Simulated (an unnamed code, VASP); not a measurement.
## Two plane-wave programs on CuO

```
CELL_PARAMETERS angstrom
0.00000 2.40977 2.40977
2.40977 0.00000 2.40977
2.40977 2.40977 0.00000
ATOMIC_POSITIONS crystal
Cu 0.00000 0.00000 0.00000
O 0.75000 0.75000 0.75000
```

Alike in both runs: task single point; functional PBE; k mesh 16 × 16 × 16; occupations gaussian, width 0.1 eV; collinear spin.

|  | VASP | unnamed code |
| --- | --- | --- |
| version | VASP 6.6.1 | unnamed code |
| potentials or method | VASP PAW PBE potentials, release 64 (Cu, O), cutoff 600 eV | scalar-relativistic, plane waves, PAW |
| valence electrons in the cell | 17 | 25 |

|  | VASP | unnamed code | unnamed code less VASP |
| --- | --- | --- | --- |
| gap on the k mesh at the Fermi level (eV) | none | none | - |
| pressure (GPa) | -16.0 | -16.2 | -0.16 |
| net moment per atom (μB) | 0.34 | 0.35 | +0.010 |
| size of the moment on the site where the two differ most (μB) | 0.25 | 0.27 | +0.021 |

Site moments also hang on the region over which each program counts them. A gap of «none» marks a metal or a gap that the smearing closes. VASP's potentials hold 17 valence electrons a cell and the unnamed code's 25, so a difference there can come from the potentials and not from the codes.
